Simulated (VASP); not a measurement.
# Li2Pd (P6/mmm) in VASP: notebook

The runs below take Li2Pd through single point, with LDA.

Program: VASP 6.6.1. These are calculated values, not measurements. Logs are shortened: lines on timing, memory, paths and dates and some standing lists are left out, and cuts for length are marked.

**1. The cell of the first run**

The structure is hexagonal, space group P6/mmm (No. 191). Conventional cell: a = 4.170 Å, b = 4.170 Å, c = 2.695 Å, α = 90.00°, β = 90.00°, γ = 120.00°. Li (site symmetry -6m2) has 5 Li at 2.41 to 2.69 Å and 6 Pd at 2.76 Å within 3.2 Å. Within 3.6 Å of Pd (site symmetry 6/mmm) lie 2 Pd at 2.69 Å and 12 Li at 2.76 Å.

**2. Single point, LDA (13.53 Å³/atom)**

Input file INCAR:

```
  ALGO = Normal
  EDIFF = 1E-7
  ENCUT = 520
  ISIF = 2
  ISMEAR = -1
  LASPH = True
  LCHARG = False
  LREAL = False
  LWAVE = False
  NBANDS = 15
  NELM = 80
  PREC = Accurate
  SIGMA = 0.08
```

Input file KPOINTS:

```
k-points
0
Gamma
  11 11 15
```

Input file POSCAR:

```
Li2Pd
1.0
    4.1695756117      0.0000000000      0.0000000000
   -2.0847878059      3.6109584028      0.0000000000
    0.0000000000      0.0000000000      2.6949779064
Li Pd
2 1
Direct
    0.3333333333      0.6666666667      0.5000000000
    0.6666666667      0.3333333333      0.5000000000
    0.0000000000      0.0000000000      0.0000000000
```

Potentials or basis: VASP PAW LDA potentials, release 64 (Li_sv, Pd).

On the command line:

```bash
$ cat potpaw_LDA.64/Li_sv/POTCAR potpaw_LDA.64/Pd/POTCAR > POTCAR
$ mpirun -np 1 vasp_std > vasp.out
```

OUTCAR:

```text
EDIFF = 1E-7
   ENCUT = 520
   ISIF = 2
   ISMEAR = -1
   LASPH = True
   LREAL = False
   NELM = 80
   PREC = Accurate

 ion  position               nearest neighbor table
   1  0.333  0.667  0.500-   2 2.41   2 2.41   2 2.41   3 2.76   3 2.76   3 2.76   3 2.76   3 2.76
                             3 2.76
   2  0.667  0.333  0.500-   1 2.41   1 2.41   1 2.41   3 2.76   3 2.76   3 2.76   3 2.76   3 2.76
                             3 2.76
   3  0.000  0.000  0.000-   1 2.76   2 2.76   1 2.76   2 2.76   2 2.76   2 2.76   1 2.76   1 2.76
                             2 2.76   2 2.76   1 2.76   1 2.76

  LATTYP: Found a hexagonal cell.
 ALAT       =     4.1695756117
 C/A-ratio  =     0.6463434549

  Lattice vectors:

 A1 = (   4.1695756117,   0.0000000000,   0.0000000000)
 A2 = (  -2.0847878059,   3.6109584028,   0.0000000000)
 A3 = (   0.0000000000,   0.0000000000,   2.6949779064)

Analysis of symmetry for initial positions (statically):
=====================================================================
 Subroutine PRICEL returns:
 Original cell was already a primitive cell.

 Routine SETGRP: Setting up the symmetry group for a
 hexagonal supercell.

 Subroutine GETGRP returns: Found 24 space group operations
 (whereof 24 operations were pure point group operations)
 out of a pool of 24 trial point group operations.

The static configuration has the point symmetry D_6h.

Analysis of symmetry for dynamics (positions and initial velocities):
=====================================================================
 Subroutine PRICEL returns:
 Original cell was already a primitive cell.

 Routine SETGRP: Setting up the symmetry group for a
 hexagonal supercell.

 Subroutine GETGRP returns: Found 24 space group operations
 (whereof 24 operations were pure point group operations)
 out of a pool of 24 trial point group operations.

The dynamic configuration has the point symmetry D_6h.

 Subroutine INISYM returns: Found 24 space group operations
 (whereof 24 operations are pure point group operations),
 and found     1 'primitive' translations

----------------------------------------------------------------------------------------

                                     Primitive cell

  volume of cell :      40.5760

  direct lattice vectors                    reciprocal lattice vectors
     4.169575612  0.000000000  0.000000000     0.239832562  0.138467394  0.000000000
    -2.084787806  3.610958403  0.000000000     0.000000000  0.276934788  0.000000000
     0.000000000  0.000000000  2.694977906     0.000000000  0.000000000  0.371060556

  length of vectors
     4.169575612  4.169575612  2.694977906     0.276934788  0.276934788  0.371060556

  position of ions in fractional coordinates (direct lattice)
[... 92 lines left out ...]
   NELECT =      16.0000    total number of electrons
   NUPDOWN=      -1.0000    fix difference up-down
   EMIN   =  10.00;   EMAX   =-10.00  energy-range for DOS
   EFERMI =   0.00;   METHOD = LEGACY
   ISMEAR =    -1;   SIGMA  =   0.08  broadening in eV -4-tet -1-fermi 0-gaus
   EFERMI_NEDOS =   21; number of points for ismear=-14 and -15
   IALGO  =     38    algorithm
   IMIX   =      4    mixing-type and parameters
     AMIX     =   0.40;   BMIX     =  1.00
     AMIX_MAG =   1.60;   BMIX_MAG =  1.00
  volume/ion in A,a.u.               =      13.53        91.27
  Fermi-wavevector in a.u.,A,eV,Ry     =   1.200489  2.268596 19.608372  1.441175
  Thomas-Fermi vector in A             =   2.336324
   LORBIT       =      0    0 simple, 1 ext, 2 COOP (PROOUT), +10 PAW based schemes
   GGA     = CA    functional components
   LHFCALC =     F    Hartree Fock is set to
   AEXX    =    0.0000 exact exchange contribution
   IVDW    =     0    specifies the selected vdW correction
   LEPSILON=     F    determine dielectric tensor
   LRPA    =     F    only Hartree local field effects (RPA)
 non-spin polarized calculation
  energy-cutoff  :      520.00
  volume of cell :       40.58
 maximum number of plane-waves:      1109
 NGX is ok and might be reduce to    32

 number of electron      15.9999994 magnetization

 Free energy of the ion-electron system (eV)
  ---------------------------------------------------
  ext. energy  EPLUGINS =         0.00000000
  ---------------------------------------------------
  free energy    TOTEN  =       -11.68870828 eV

  energy without entropy =      -11.67420333  energy(sigma->0) =      -11.68145580

 E-fermi :   4.6837     XC(G=0): -10.2717

 val. band max:        4.6410565561   @ k =   0.3636   0.2727   0.1333
 cond. band min:       4.7380465791   @ k =   0.4545   0.0000   0.4000
 fundamental gap:      0.0969900229
 Fermi energy:         4.6836774858

 k-point     1 :       0.0000    0.0000    0.0000
  band No.  band energies     occupation
      1     -40.1494      2.00000
      2     -40.0287      2.00000
      3      -0.5452      2.00000
      4       0.9198      2.00000
      5       1.6519      2.00000
      6       1.6519      2.00000
      7       3.6007      2.00000
      8       3.6007      2.00000
      9       8.9177      0.00000
     10       8.9177      0.00000
     11      10.3553      0.00000
     12      10.3553      0.00000
     13      14.0218      0.00000
     14      15.4082      0.00000
[... 401 lines left out ...]
      2     -40.0418      2.00000
      3      -0.0688      2.00000
      4       1.1368      2.00000
      5       1.6897      2.00000
      6       2.0082      2.00000
      7       3.3963      2.00000
      8       3.4303      2.00000
      9       6.2008      0.00000
     10       6.9657      0.00000
     11      12.0146      0.00000
     12      12.9977      0.00000
     13      15.2067      0.00000
     14      16.0067      0.00000
     15      17.8132      0.00000

 [... further k-points ...]
[... 5 lines left out ...]
  --------------------------------------------------------------------------------------
  -------------------------------------------------------------------------------------
  Total       -0.5704483     -0.5704483     -1.1289932      0.0000000      0.0000000      0.0000000
  in kB      -22.5246132    -22.5246132    -44.5792093      0.0000000      0.0000000      0.0000000
  external PRESSURE =     -29.8761452 kB  Pullay stress =       0.0000000 kB

 VOLUME and BASIS-vectors are now :
 -----------------------------------------------------------------------------
  energy-cutoff  :      520.00
  volume of cell :       40.58
      direct lattice vectors                 reciprocal lattice vectors
     4.169575612  0.000000000  0.000000000     0.239832562  0.138467394  0.000000000
    -2.084787806  3.610958403  0.000000000     0.000000000  0.276934788  0.000000000
     0.000000000  0.000000000  2.694977906     0.000000000  0.000000000  0.371060556

 POSITION                                       TOTAL-FORCE (eV/Angst)
 -----------------------------------------------------------------------------------
     -0.00000      2.40731      1.34749        -0.000000     -0.000000      0.000000
      2.08479      1.20365      1.34749         0.000000      0.000000      0.000000
      0.00000      0.00000      0.00000        -0.000000      0.000000      0.000000
 -----------------------------------------------------------------------------------
    total drift:                                0.000000     -0.000000     -0.000000

  FREE ENERGIE OF THE ION-ELECTRON SYSTEM (eV)
  ---------------------------------------------------
  free  energy   TOTEN  =       -11.6887082761 eV

  energy  without entropy=      -11.6742033323  energy(sigma->0) =      -11.68145580
```

stdout:

```text
POSCAR found type information on POSCAR LiPd
 POSCAR found :  2 types and       3 ions
 scaLAPACK will be used
 LDA part: xc-table for (Slater(with rela. corr.)+CA(PZ))
 , standard interpolation
 POSCAR, INCAR and KPOINTS ok, starting setup
 FFT: planning ... GRIDC
 FFT: planning ... GRID_SOFT
 FFT: planning ... GRID
 WAVECAR not read
 entering main loop
```

Run time: 67 s. Hardware: 1 thread of Oxide Virtual Turin-like, shared host; peak memory 0.15 GiB.

What came out:

* Free energy: -11.6887 eV
* Band gap on the k mesh: zero (bands 8 and 9 overlap by 2.33 eV)

Levels at points of the mesh, in eV from the Fermi level:
```
           k point  band 4  band 5  band 6  band 7  band 8  band 9  band 10  band 11  band 12  band 13
(0.00, 0.00, 0.00)   -3.76   -3.03   -3.03   -1.08   -1.08    4.23     4.23     5.67     5.67     9.34
```

Caveat: the cutoff is under 1.25 times the usual one of these potentials, so pressure, stress and relaxed cells hold a basis-set (Pulay) error.

**3. Single point, LDA (zz strain of -2 %)**

Input file INCAR:

```
ALGO = Normal
EDIFF = 1E-6
ENCUT = 520
ISIF = 2
ISMEAR = -1
LASPH = True
LCHARG = False
LREAL = False
LWAVE = False
NBANDS = 15
NELM = 100
PREC = Accurate
SIGMA = 0.08
```

KPOINTS is that of step 2.

Input file POSCAR:

```
Li2Pd
1.0
    4.2267001844      0.0000000000      0.0000000000
   -2.1133500922      3.6604297339      0.0000000000
    0.0000000000      0.0000000000      2.6772620000
Li Pd
2 1
Direct
    0.3333333333      0.6666666667      0.5000000000
    0.6666666667      0.3333333333      0.5000000000
    0.0000000000      0.0000000000      0.0000000000
```

Potentials or basis: VASP PAW LDA potentials, release 64 (Li_sv, Pd).

On the command line:

```bash
$ cat potpaw_LDA.64/Li_sv/POTCAR potpaw_LDA.64/Pd/POTCAR > POTCAR
$ mpirun -np 1 vasp_std > vasp.out
```

Wall time 58 s (1 thread of Oxide Virtual Turin-like, shared host); peak memory 0.16 GiB.

It converged, with:

```yaml
Free_energy: -11.6763 eV
Band_gap_on_the_k_mesh: zero (bands 8 and 9 overlap by 2.35 eV)
```

Levels at points of the mesh, in eV from the Fermi level:
| k point | band 5 | band 6 | band 7 | band 8 | band 9 | band 10 | band 11 | band 12 |
| --- | --- | --- | --- | --- | --- | --- | --- | --- |
| (0.00, 0.00, 0.00) | -3.01 | -3.01 | -1.03 | -1.03 | 4.03 | 4.03 | 5.47 | 5.47 |

Caveat: the cell differs from its parent crystal (zz strain of -2 %); the cutoff is under 1.25 times the usual one of these potentials, so pressure, stress and relaxed cells hold a basis-set (Pulay) error.

(Part 1 of 2 ends here.)

The gap in the log of VASP goes by the Fermi energy; the results here count the filled bands.